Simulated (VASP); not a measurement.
# Si7BO16 (a cell with a defect) in VASP: settings compared

Si7BO16 (a cell with a defect) is run at these levels: PBE, LDA; tasks: single point.

All numbers are computed with VASP 6.6.1; they aren't measurements. Logs are shortened: lines on timing, memory, paths and dates and some standing lists are left out, and cuts for length are marked.

**1. The cell of the first run**

The cell holds a defect, 24 atoms: a = 8.726 Å, b = 8.726 Å, c = 7.186 Å, α = 65.69°, β = 65.69°, γ = 48.63°.

**2. Single point, PBE, collinear spin**

INCAR reads:

```
ALGO = Normal
EDIFF = 1E-6
ENCUT = 520
GGA = PE
GGA_COMPAT = F
ISIF = 2
ISMEAR = -1
ISPIN = 2
LASPH = T
LCHARG = F
LORBIT = 11
LREAL = F
LWAVE = F
MAGMOM = 0 0 0 0 0 0 0 -0.01 0.03 0.03 0.09 0.02 0.02 0.02 0.01 0.13 0.02 0.15 0.03 0.01 0.18 0.02 0.04 0.02
NBANDS = 86
NELM = 200
NUPDOWN = 1.0
PREC = Accurate
SIGMA = 0.01
```

KPOINTS reads:

```
k-points
0
Gamma
  1 1 1
```

POSCAR reads:

```
Si7BO16
1.0
    0.0000000000      5.0813926894      7.0944098913
    5.0813926894      0.0000000000      7.0944098913
    5.0813926894      5.0813926894      0.0000000000
Si B O
7 1 16
Direct
    0.2523690444      0.2478963394      0.4646199306
    0.7496932867      0.7507760354      0.9636455883
    0.1068162504      0.6538523704      0.1061122074
    0.5809686675      0.1747991309      0.6361542658
    0.4196144700      0.8251871937      0.3864211285
    0.8890547544      0.3500601440      0.8671558394
   -0.0020940811      0.0020287863      0.2824530343
    0.5002198663      0.4987902041      0.7827506263
    0.0760541119      0.2518860151      0.6694720383
    0.6107759101      0.7246176099      0.1928968674
    0.4822146605      0.3662912938      0.7344273353
    1.0032511308      0.8370260541      0.2234264935
    0.4128238648      0.2560448830      0.5111173195
    0.9434059898      0.7316910387      0.9774578942
    0.2120170135      0.8793419432      0.3580822383
    0.6913821131      0.3716136273      0.8616935393
   -0.0270042795      0.1896699445      0.0814078168
    0.4954477178      0.6599565717      0.6006398313
    0.3800770361      0.0359547495      0.3838877795
    0.8374259357      0.5706679534      0.8524116613
    0.3261146043      0.6077577533      0.9500678823
    0.8043561590      0.1013738437      0.4747122357
    0.1425293373      0.4462082960      0.2794993886
    0.6047325212      0.9773744223      0.8225165048
```

Potentials or basis: VASP PAW PBE potentials, release 64 (Si, B, O).

Command:

```
$ cat potpaw_PBE.64/Si/POTCAR potpaw_PBE.64/B/POTCAR potpaw_PBE.64/O/POTCAR > POTCAR
$ mpirun -np 1 vasp_gam > vasp.out
```

OUTCAR:

```text
EDIFF = 1E-6
   ENCUT = 520
   GGA = PE
   ISIF = 2
   ISMEAR = -1
   ISPIN = 2
   LASPH = T
   LORBIT = 11
   LREAL = F
   NELM = 200
   NUPDOWN = 1.0
   PREC = Accurate

 ion  position               nearest neighbor table
   1  0.252  0.248  0.465-  13 1.62  19 1.62   9 1.63  23 1.63
   2  0.750  0.751  0.964-  20 1.62  24 1.62  10 1.63  14 1.63   6 3.14   4 3.14   5 3.15   3 3.15

   3  0.107  0.654  0.106-  14 1.62  23 1.63  12 1.63  21 1.63   2 3.15
   4  0.581  0.175  0.636-  11 1.61  13 1.63  22 1.63  24 1.63   2 3.14
   5  0.420  0.825  0.386-  18 1.62  15 1.62  19 1.63  10 1.63   2 3.15
   6  0.889  0.350  0.867-  16 1.62  20 1.63   9 1.63  17 1.63   2 3.14
   7  0.998  0.002  0.282-  22 1.63  15 1.63  12 1.63  17 1.63
   8  0.500  0.499  0.783-  11 1.45  18 1.46  16 1.47  21 1.48
   9  0.076  0.252  0.669-   1 1.63   6 1.63
  10  0.611  0.725  0.193-   5 1.63   2 1.63
  11  0.482  0.366  0.734-   8 1.45   4 1.61
  12  0.003  0.837  0.223-   7 1.63   3 1.63
  13  0.413  0.256  0.511-   1 1.62   4 1.63
  14  0.943  0.732  0.977-   3 1.62   2 1.63
[... 8 lines left out ...]
  23  0.143  0.446  0.279-   1 1.63   3 1.63
  24  0.605  0.977  0.823-   2 1.62   4 1.63

  LATTYP: Found a body centered tetragonal cell.
 ALAT       =     7.1861744571
 C/A-ratio  =     1.9744608021

  Lattice vectors:

 A1 = (  -5.0813926894,   0.0000000000,   7.0944098913)
 A2 = (   5.0813926894,   0.0000000000,   7.0944098913)
 A3 = (   0.0000000000,   5.0813926894,  -7.0944098913)

Analysis of symmetry for initial positions (statically):
=====================================================================
 Subroutine PRICEL returns:
 Original cell was already a primitive cell.

 Routine SETGRP: Setting up the symmetry group for a
 body centered tetragonal supercell.

 Subroutine GETGRP returns: Found  1 space group operations
 (whereof  1 operations were pure point group operations)
 out of a pool of 16 trial point group operations.

The static configuration has the point symmetry C_1 .

Analysis of symmetry for dynamics (positions and initial velocities):
=====================================================================
 Subroutine PRICEL returns:
 Original cell was already a primitive cell.

 Routine SETGRP: Setting up the symmetry group for a
 body centered tetragonal supercell.

 Subroutine GETGRP returns: Found  1 space group operations
 (whereof  1 operations were pure point group operations)
 out of a pool of 16 trial point group operations.

The dynamic configuration has the point symmetry C_1 .

Analysis of structural, dynamic, and magnetic symmetry:
=====================================================================
 Subroutine PRICEL returns:
 Original cell was already a primitive cell.

 Routine SETGRP: Setting up the symmetry group for a
 body centered tetragonal supercell.

 Subroutine GETGRP returns: Found  1 space group operations
 (whereof  1 operations were pure point group operations)
 out of a pool of 16 trial point group operations.

The overall configuration has the point symmetry C_1 .

 Subroutine INISYM returns: Found  1 space group operations
 (whereof  1 operations are pure point group operations),
 and found     1 'primitive' translations

----------------------------------------------------------------------------------------

                                     Primitive cell

  volume of cell :     366.3632

  direct lattice vectors                    reciprocal lattice vectors
     0.000000000  5.081392689  7.094409891    -0.098398221  0.098398221  0.070478025
     5.081392689  0.000000000  7.094409891     0.098398221 -0.098398221  0.070478025
     5.081392689  5.081392689  0.000000000     0.098398221  0.098398221 -0.070478025

  length of vectors
     8.726465686  8.726465686  7.186174457     0.155985806  0.155985806  0.155985806

  position of ions in fractional coordinates (direct lattice)
     0.252369044  0.247896339  0.464619931
     0.749693287  0.750776035  0.963645588
     0.106816250  0.653852370  0.106112207
     0.580968668  0.174799131  0.636154266
     0.419614470  0.825187194  0.386421128
     0.889054754  0.350060144  0.867155839
[... 16 lines left out ...]
     0.142529337  0.446208296  0.279499389
     0.604732521  0.977374422  0.822516505

  ion indices of the primitive-cell ions
   primitive index   ion index
                 1           1
                 2           2
                 3           3
                 4           4
                 5           5
                 6           6
[... 16 lines left out ...]
                23          23
                24          24

----------------------------------------------------------------------------------------

 KPOINTS: k-points

Automatic generation of k-mesh.
 Grid dimensions read from file:
 generate k-points for:    1    1    1

 Generating k-lattice:

  Cartesian coordinates                     Fractional coordinates (reciprocal lattice)
    -0.098398221  0.098398221  0.070478025     1.000000000  0.000000000  0.000000000
     0.098398221 -0.098398221  0.070478025     0.000000000  1.000000000  0.000000000
     0.098398221  0.098398221 -0.070478025    -0.000000000 -0.000000000  1.000000000

  Length of vectors
     0.155985806  0.155985806  0.155985806

  Shift w.r.t. Gamma in fractional coordinates (k-lattice)
     0.000000000  0.000000000  0.000000000

 Subroutine IBZKPT returns following result:
 ===========================================

 Found      1 irreducible k-points:

 Following reciprocal coordinates:
            Coordinates               Weight
  0.000000  0.000000  0.000000      1.000000
   k-points           NKPTS =      1   k-points in BZ     NKDIM =      1   number of bands    NBANDS=     86
   number of dos      NEDOS =    301   number of ions     NIONS =     24
   total plane-waves  NPLWV = 264600
   dimension x,y,z NGX =    70 NGY =   70 NGZ =   54
   dimension x,y,z NGXF=   140 NGYF=  140 NGZF=  108
   ions per type =               7   1  16
   NGX,Y,Z   is equivalent  to a cutoff of  13.34, 13.34, 12.49 a.u.
   NGXF,Y,Z  is equivalent  to a cutoff of  26.67, 26.67, 24.98 a.u.
 SYSTEM =  unknown system
   PREC   = accura    normal or accurate (medium, high low for compatibility)
   ISTART =      0    job   : 0-new  1-cont  2-samecut
   ICHARG =      2    charge: 1-file 2-atom 10-const
   ISPIN  =      2    spin polarized calculation?
   LNONCOLLINEAR =      F non collinear calculations
   LSORBIT =      F    spin-orbit coupling
   LASPH  =      T    aspherical Exc in radial PAW
   ENCUT  =  520.0 eV  38.22 Ry    6.18 a.u.  16.23 16.23 13.36*2*pi/ulx,y,z
   NELM   =    200;   NELMIN=  2; NELMDL= -5     # of ELM steps
   EDIFF  = 0.1E-05   stopping-criterion for ELM
   LREAL  =      F    real-space projection
   EDIFFG = 0.1E-04   stopping-criterion for IOM
   NSW    =      0    number of steps for IOM
   IBRION =     -1    ionic relax: 0-MD 1-quasi-New 2-CG
   NFREE  =      0    steps in history (QN), initial steepest desc. (CG)
   ISIF   =      2    stress and relaxation
   ISYM   =      2    0-nonsym 1-usesym 2-fastsym
   POTIM  = 0.5000    time-step for ionic-motion
   TEBEG  =    0.0;   TEEND  =   0.0 temperature during run
   PSTRESS=    0.0 pullay stress
   NELECT =     127.0000    total number of electrons
   NUPDOWN=       1.0000    fix difference up-down
   EMIN   =  10.00;   EMAX   =-10.00  energy-range for DOS
   EFERMI =   0.00;   METHOD = LEGACY
   ISMEAR =    -1;   SIGMA  =   0.01  broadening in eV -4-tet -1-fermi 0-gaus
   EFERMI_NEDOS =   21; number of points for ismear=-14 and -15
   IALGO  =     38    algorithm
   IMIX   =      4    mixing-type and parameters
     AMIX     =   0.40;   BMIX     =  1.00
     AMIX_MAG =   1.60;   BMIX_MAG =  1.00
  volume/ion in A,a.u.               =      15.27       103.01
  Fermi-wavevector in a.u.,A,eV,Ry     =   1.150020  2.173223 17.994338  1.322546
  Thomas-Fermi vector in A             =   2.286687
   LORBIT       =     11    0 simple, 1 ext, 2 COOP (PROOUT), +10 PAW based schemes
   GGA     = PE    functional components
   LHFCALC =     F    Hartree Fock is set to
   AEXX    =    0.0000 exact exchange contribution
   IVDW    =     0    specifies the selected vdW correction
   LEPSILON=     F    determine dielectric tensor
   LRPA    =     F    only Hartree local field effects (RPA)
 spin polarized calculation
  energy-cutoff  :      520.00
  volume of cell :      366.36
 maximum number of plane-waves:      4932
 NGX is ok and might be reduce to    70

 number of electron     127.0000003 magnetization       1.0000133

 Free energy of the ion-electron system (eV)
  ---------------------------------------------------
  ext. energy  EPLUGINS =         0.00000000
  ---------------------------------------------------
  free energy    TOTEN  =      -187.02992378 eV

  energy without entropy =     -187.02991833  energy(sigma->0) =     -187.02992106

 E-fermi :  -0.3056     XC(G=0):  -7.9914

 val. band max:       -0.4122235530   @ k =   0.0000   0.0000   0.0000
 cond. band min:      -0.1989616858   @ k =   0.0000   0.0000   0.0000
 fundamental gap:      0.2132618672
 Fermi energy:        -0.2863930716

 spin component 1

 k-point     1 :       0.0000    0.0000    0.0000
  band No.  band energies     occupation
      1     -19.9941      1.00000
      2     -19.1891      1.00000
      3     -19.1335      1.00000
      4     -19.1126      1.00000
      5     -19.0832      1.00000
      6     -19.0594      1.00000
[... 67 lines left out ...]
     74       8.6467      0.00000
     75       8.7592      0.00000
 Fermi energy:        -0.3055917491

 spin component 2

 k-point     1 :       0.0000    0.0000    0.0000
  band No.  band energies     occupation
      1     -19.9215      1.00000
      2     -19.0964      1.00000
      3     -19.0863      1.00000
      4     -19.0181      1.00000
      5     -19.0001      1.00000
      6     -18.9975      1.00000
[... 67 lines left out ...]
     74       8.6589      0.00000
     75       8.7895      0.00000
 [bands above 75 left out]

------------------------ aborting loop because EDIFF is reached ----------------------------------------

  FORCE on cell =-STRESS in cart. coord.  units (eV):
  Direction    XX          YY          ZZ          XY          YZ          ZX
  --------------------------------------------------------------------------------------
  -------------------------------------------------------------------------------------
  Total       -2.2162170     -2.3201587     -2.1934865      0.0529872      0.2109465      0.9339173
  in kB       -9.6919479    -10.1465054     -9.5925429      0.2317231      0.9225103      4.0842021
  external PRESSURE =      -9.8103321 kB  Pullay stress =       0.0000000 kB

 VOLUME and BASIS-vectors are now :
 -----------------------------------------------------------------------------
  energy-cutoff  :      520.00
  volume of cell :      366.36
      direct lattice vectors                 reciprocal lattice vectors
     0.000000000  5.081392689  7.094409891    -0.098398221  0.098398221  0.070478025
     5.081392689  0.000000000  7.094409891     0.098398221 -0.098398221  0.070478025
     5.081392689  5.081392689  0.000000000     0.098398221  0.098398221 -0.070478025

 POSITION                                       TOTAL-FORCE (eV/Angst)
 -----------------------------------------------------------------------------------
      3.62057      3.64330      3.54909        -0.033678     -0.064275      0.007856
      8.71165      8.70615     10.64494         0.019551     -0.012391      0.018326
      3.86168      1.08197      5.39649        -0.077261      0.057845      0.054745
      4.12077      6.18468      5.36173         0.092991     -0.034796     -0.001689
      6.15666      4.09578      8.83113         0.024381      0.144659     -0.040478
      6.18515      8.92400      8.79079        -0.103051     -0.044054     -0.058063
[... 16 lines left out ...]
      3.68761      2.14449      4.17675         0.021333      0.044568     -0.025773
      9.14595      7.25241     11.22412        -0.025117      0.026559      0.003576
 -----------------------------------------------------------------------------------
    total drift:                                0.000464     -0.001015      0.001451

  FREE ENERGIE OF THE ION-ELECTRON SYSTEM (eV)
  ---------------------------------------------------
  free  energy   TOTEN  =      -187.0299237849 eV

  energy  without entropy=     -187.0299183276  energy(sigma->0) =     -187.02992106

 total charge

# of ion       s       p       d       tot
------------------------------------------
    1        0.634   0.980   0.000   1.614
    2        0.634   0.976   0.000   1.610
    3        0.633   0.970   0.000   1.604
    4        0.632   0.973   0.000   1.606
    5        0.632   0.973   0.000   1.605
    6        0.633   0.971   0.000   1.604
[... 16 lines left out ...]
   23        1.546   3.685   0.000   5.231
   24        1.546   3.685   0.000   5.231
--------------------------------------------------
tot         29.811  66.876   0.000  96.687

 magnetization (x)

# of ion       s       p       d       tot
------------------------------------------
    1       -0.000  -0.001   0.000  -0.002
    2        0.001  -0.001   0.000  -0.000
    3       -0.001  -0.002   0.000  -0.004
    4       -0.001  -0.001   0.000  -0.002
    5       -0.001  -0.002   0.000  -0.003
    6       -0.001  -0.002   0.000  -0.003
[... 16 lines left out ...]
   23        0.001   0.035   0.000   0.036
   24        0.001   0.022   0.000   0.023
--------------------------------------------------
tot          0.007   0.832   0.000   0.839
```

Run time: 5.7 min. Hardware: 1 thread of Intel Xeon (Emerald Rapids), shared host; peak memory 0.75 GiB.

What came out:

| Quantity | Value |
| --- | --- |
| Free energy | -187.0299 eV |
| Pressure | -1.0 GPa |
| Largest force | 0.152 eV/Å |
| Net moment | 1.00 μB per cell |
| Site moments | Si -0.00; B -0.01; O +0.03, +0.10, +0.02, +0.01, +0.15, +0.17, +0.19, +0.04 (each value once) μB |
| Valence electrons inside the program's atomic spheres | Si 1.61, 1.60, 1.59 (each value once); B 1.94; O 5.23, 5.21, 5.24, 5.18, 5.17, 5.15 (each value once) |

Forces in eV/Å, atoms in the order of the input:
```
Si  -0.034 -0.064  0.008
Si   0.020 -0.012  0.018
Si  -0.077  0.058  0.055
Si   0.093 -0.035 -0.002
Si   0.024  0.145 -0.040
Si  -0.103 -0.044 -0.058
Si   0.011  0.021  0.009
B    0.092 -0.003  0.012
O    0.072  0.027  0.006
O   -0.017 -0.015  0.003
O   -0.106  0.035 -0.059
O   -0.005 -0.011  0.007
O   -0.018  0.032  0.010
O    0.022 -0.019 -0.039
O    0.009 -0.049 -0.014
O    0.005  0.048  0.021
O   -0.004  0.000 -0.003
O   -0.029 -0.092  0.062
O    0.033 -0.055  0.028
O    0.024  0.004  0.024
O    0.028 -0.035 -0.030
O   -0.036 -0.006  0.005
O    0.021  0.045 -0.026
O   -0.025  0.027  0.004
```

Caveat: the k points lie up to 0.98 Å⁻¹ apart, too coarse for converged energies, forces and pressures; the total moment is fixed, so each spin has its own Fermi level and the state may be an excited one.

**3. Single point, LDA**

INCAR reads:

```
SYSTEM = Si7BO16
ALGO = Normal
EDIFF = 1E-6
ENCUT = 520
GGA_COMPAT = .False.
ISIF = 2
ISMEAR = -1
LASPH = .True.
LCHARG = .True.
LELF = .True.
LREAL = .False.
LVHAR = .True.
LWAVE = .False.
NBANDS = 82
NELECT = 128.0
NELM = 120
PREC = Accurate
SIGMA = 0.01
```

KPOINTS reads:

```
Automatic mesh
0
Gamma
  1 1 1
  0.25 0.25 0.25
```

POSCAR reads:

```
Si7BO16
1.0
    0.0000000000      5.0813926894      7.0944098913
    5.0813926894      0.0000000000      7.0944098913
    5.0813926894      5.0813926894      0.0000000000
Si B O
7 1 16
Direct
    0.2502519553      0.2489896690      0.4639008911
    0.7465885400      0.7519190155      0.9643601734
    0.1077957997      0.6539432756      0.1065717911
    0.5764448274      0.1794885643      0.6373573126
    0.4203731634      0.8212471327      0.3943268887
    0.8889421254      0.3470429733      0.8694645458
   -0.0016885176      0.0004320112      0.2860871069
    0.4983004147      0.5005628285      0.7882118119
    0.0710848103      0.2551640600      0.6655190493
    0.5946578934      0.7349604492      0.1848608384
    0.4879027326      0.3543335626      0.7503485178
    1.0081360733      0.8262208611      0.2398461157
    0.4027935348      0.2654151422      0.5151676439
    0.9258174428      0.7460108776      0.9924895363
    0.2028299722      0.8860834247      0.3746017345
    0.6844366765      0.3801949361      0.8760029890
   -0.0119848253      0.1749577497      0.0756730266
    0.5085519560      0.6465818926      0.5937896918
    0.3851174404      0.0323198942      0.3881528356
    0.8543451006      0.5582117501      0.8617617955
    0.3125494006      0.6206952960      0.9422577560
    0.7945274441      0.1142808073      0.4656152593
    0.1425501763      0.4426006109      0.2752216777
    0.6110957600      0.9686309164      0.8071014206
```

Potentials or basis: VASP PAW LDA potentials, release 64 (Si, B, O).

Command:

```
$ cat potpaw_LDA.64/Si/POTCAR potpaw_LDA.64/B/POTCAR potpaw_LDA.64/O/POTCAR > POTCAR
$ mpirun -np 1 vasp_std > vasp.out
```

It took 8.7 min on 1 thread of Intel Xeon 8481C, shared host; peak memory 0.46 GiB.

The run converged. Its results:

```yaml
Free_energy: -204.8933 eV
Largest_force: 0.320 eV/Å
```

Forces on the atoms (eV/Å):
```
Si  -0.024 -0.025 -0.001
Si  -0.028 -0.024  0.006
Si   0.049 -0.043 -0.024
Si   0.010 -0.041 -0.030
Si  -0.038  0.006  0.033
Si  -0.040  0.043  0.021
Si   0.027  0.030 -0.002
B    0.018  0.036 -0.012
O    0.152  0.013  0.228
O    0.166 -0.067  0.218
O   -0.148  0.045  0.228
O   -0.149  0.008  0.241
O   -0.063  0.160 -0.217
O    0.008  0.152 -0.233
O   -0.029 -0.113  0.172
O   -0.006 -0.175  0.262
O    0.002 -0.151 -0.239
O    0.050 -0.156 -0.222
O    0.150 -0.045 -0.241
O    0.166  0.071 -0.228
O   -0.189 -0.017 -0.258
O   -0.117 -0.040 -0.179
O    0.081  0.168  0.229
O   -0.049  0.164  0.246
```

Levels at points of the mesh, in eV from the Fermi level:
```tsv
k point	band 61	band 62	band 63	band 64	band 65	band 66	band 67	band 68
(0.25, 0.25, 0.25)	-0.99	-0.48	-0.43	-0.25	4.92	7.03	7.33	7.60
```

Caveat: the cell carries a net charge on a neutralising background, which shifts energy and pressure; the cell is charged against a uniform background, so pressure and absolute levels hang on convention.
